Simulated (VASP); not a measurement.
**Al18SiH4: single point with LDA**

System: Al18SiH4, a slab with vacuum.

```
Al Si H
1.0
    12.15000    0.00000    0.00000
     0.00000    5.72757    0.00000
     0.00000    0.00000   17.86378
Al Si H
18 1 4
Cartesian
  0.0000 0.0000 1.0000
  4.0500 0.0000 1.0000
  8.1000 0.0000 1.0000
  0.0000 2.8638 1.0000
  4.0500 2.8638 1.0000
  8.1000 2.8638 1.0000
  2.0250 1.4319 2.4396
  6.0755 1.4319 2.4397
  10.1247 1.4320 2.4396
  2.0250 4.2957 2.4403
  6.0754 4.2957 2.4400
  10.1247 4.2956 2.4398
  -0.0007 0.0002 3.9974
  4.0500 0.0003 3.9955
  8.1009 0.0012 4.0002
  -0.0007 2.8635 3.9973
  4.0501 2.8634 3.9956
  8.1007 2.8625 3.9996
  9.3443 0.9814 8.9405
  10.3656 1.9522 8.4430
  7.9962 1.3776 8.4309
  9.6764 -0.3907 8.4490
  9.3366 0.9863 10.4344
```

```yaml
Program: VASP 6.6.1
Task: single point
Functional: LDA
Potentials_or_basis: VASP PAW LDA potentials, release 64 (Al, Si, H)
Cutoff: 400 eV
k_mesh: 1 × 2 × 1
Occupations: fermi-dirac, width 0.05 eV
Spin: no spin polarisation
Dipole_correction: no
Further_INCAR_settings: ALGO = Normal; EDIFF = 1e-06; NBANDS = 48; NELMDL = -8
```

| Quantity | Value |
| --- | --- |
| Largest force | 0.348 eV/Å |
| Band gap on the k mesh | zero (bands 31 and 32 overlap by 0.60 eV) |

Forces in eV/Å, atoms in the order of the input:
```
Al   0.002  0.003 -0.343
Al  -0.002  0.006 -0.348
Al  -0.001  0.006 -0.340
Al   0.002 -0.003 -0.342
Al  -0.001 -0.006 -0.348
Al  -0.001 -0.006 -0.339
Al  -0.001  0.000  0.114
Al   0.003  0.000  0.115
Al  -0.002  0.000  0.113
Al  -0.002  0.000  0.118
Al   0.003  0.000  0.117
Al  -0.002  0.000  0.115
Al  -0.003  0.000  0.237
Al   0.000  0.001  0.233
Al   0.003  0.002  0.244
Al  -0.002  0.000  0.237
Al   0.000 -0.001  0.233
Al   0.002 -0.003  0.242
Si  -0.009  0.002 -0.046
H   -0.012 -0.014  0.005
H    0.024 -0.008  0.008
H   -0.002  0.019  0.004
H   -0.002  0.002 -0.027
```

Levels at points of the mesh, in eV from the Fermi level:
```csv
k point,band 26,band 27,band 28,band 29,band 30,band 31,band 32,band 33,band 34,band 35
"(0.00, 0.00, 0.00)",-1.03,-1.03,-0.92,-0.60,-0.60,-0.49,-0.49,-0.17,-0.17,0.68
"(0.00, 0.50, 0.00)",-0.24,0.00,0.01,0.01,0.01,0.11,0.11,0.74,0.74,1.69
```

It took 2.5 min on 1 thread of Intel Xeon 8481C (shared host), peak memory 0.61 GiB.

Caveat: the k points lie up to 0.55 Å⁻¹ apart, too coarse for converged energies and pressures of a metal; there is no dipole correction, which matters where the two faces differ.
